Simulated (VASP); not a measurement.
## TiO2: single point with LDA

Crystal: TiO2.

```
CELL_PARAMETERS angstrom
-1.89210 1.89210 4.75730
1.89210 -1.89210 4.75730
1.89210 1.89210 -4.75730
ATOMIC_POSITIONS crystal
Ti 0.00000 0.00000 0.00000
Ti 0.75000 0.25000 0.50000
O 0.20725 0.20725 0.00000
O 0.95725 0.45725 0.50000
O 0.54275 0.04275 0.50000
O 0.79275 0.79275 0.00000
```

```
Program                : VASP 6.6.1
Task                   : single point
Functional             : LDA
Potentials or basis    : VASP PAW LDA potentials, release 64 (Ti_sv, O_h)
Cutoff                 : 1340 eV
k mesh                 : 6 × 6 × 6
Occupations            : gaussian, width 0.01 eV
Spin                   : no spin polarisation
Dipole correction      : no
Further INCAR settings : ALGO = Normal; EDIFF = 1e-06; NBANDS = 33
```

The pressure is -5.4 GPa and the largest force is 0.034 eV/Å. The band gap on the k mesh is 2.07 eV (least direct gap 2.36 eV).

Forces in eV/Å, atoms in the order of the input:
```
Ti   0.000  0.000  0.000
Ti   0.000  0.000  0.000
O    0.000  0.000  0.034
O    0.000  0.000  0.034
O    0.000  0.000 -0.034
O    0.000  0.000 -0.034
```

Stress tensor (GPa, compression positive):
```
-6.14  0.00  0.00
 0.00 -6.14  0.00
 0.00  0.00 -3.89
```

Levels at points of the mesh, in eV from the valence-band top:
```tsv
k point	band 21	band 22	band 23	band 24	band 25	band 26	band 27	band 28
(0.00, 0.00, 0.00)	-0.69	-0.69	-0.42	-0.42	2.07	2.84	4.03	4.03
(0.50, 0.00, 0.00)	-1.95	-0.92	-0.76	-0.57	3.22	3.57	3.58	3.67
(0.50, 0.50, 0.00)	-2.02	-2.02	0.00	0.00	3.34	3.34	3.84	3.84
(0.50, 0.50, 0.50)	-1.20	-1.20	-0.05	-0.05	2.45	2.45	3.79	3.79
```

It took 18 min on 1 thread of Intel(R) Xeon(R) Platinum 8259CL CPU @ 2.50GHz (Skylake/Cascade Lake), on a shared host, peak memory 0.59 GiB.

Caveat: the cell stands under tension. A k mesh can miss the band edges.
